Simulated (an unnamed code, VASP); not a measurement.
**La2FeCo2C in VASP and in the unnamed code**

```xyz
6
Lattice="-2.0373 2.9738 4.4728 4.0746 0.0000 0.0000 2.0373 2.9738 -4.4728" Properties=species:S:1:pos:R:3 pbc="T T T"
La    4.0746    2.9738   -1.7306
La    0.0000    2.9738    1.7306
Co    2.0373    4.7371    0.0000
Co    2.0373    1.2105    0.0000
Fe    0.0000    0.0000    0.0000
C     2.0373    2.9738    0.0000
```

Alike in both runs: functional PBE; k mesh 5 × 5 × 5; occupations gaussian, width 0.0121 eV; no spin polarisation.

The unnamed code relaxed the structure, and its values are those at the end. VASP's run is a single point on that final structure, the one shown.

|  | VASP | unnamed code |
| --- | --- | --- |
| version | VASP 6.6.1 | unnamed code |
| potentials or method | VASP PAW PBE potentials, release 64 (La, Co_sv, Fe_sv, C_h) | PAW plane waves |
| plane-wave cutoff (eV) | 1300 | 420 |
| valence electrons in the cell | 76 | 76 |

VASP gave:

| Quantity | Value |
| --- | --- |
| gap on the k mesh at the Fermi level (eV) | none |
| pressure (GPa) | -0.2 |
| rms of the force components (eV/Å) | 0.006 |

Estimate the unnamed code's values.

gap on the k mesh at the Fermi level (eV): none; pressure (GPa): 0.0; rms of the force components (eV/Å): 0.001.

A gap of «none» marks a metal or a gap that the smearing closes. The functional is the same, so the differences come from potentials, cutoffs and numerics.

Spin-orbit coupling is off throughout.

Run times:

|  | VASP | unnamed code |
| --- | --- | --- |
| wall time | not given | 36 s |
| run on | 1 core | 1 thread |
| processor | Intel Xeon Platinum 8259CL (Skylake/Cascade Lake) | AMD EPYC 9B45 (Zen 5) |
| launch command | `mpirun -np 1 vasp_std > vasp.out` | `dft run input.yaml --threads 1 --pin off --max-ram 2560MiB --backend cpu --events-out ev --progress --plain --runs-dir out` |

Each run was timed once on a shared host, so it is rough. The unnamed code's time covers its whole relaxation, of 10 steps. The unnamed code was a development build. These times show the scale of the cost.
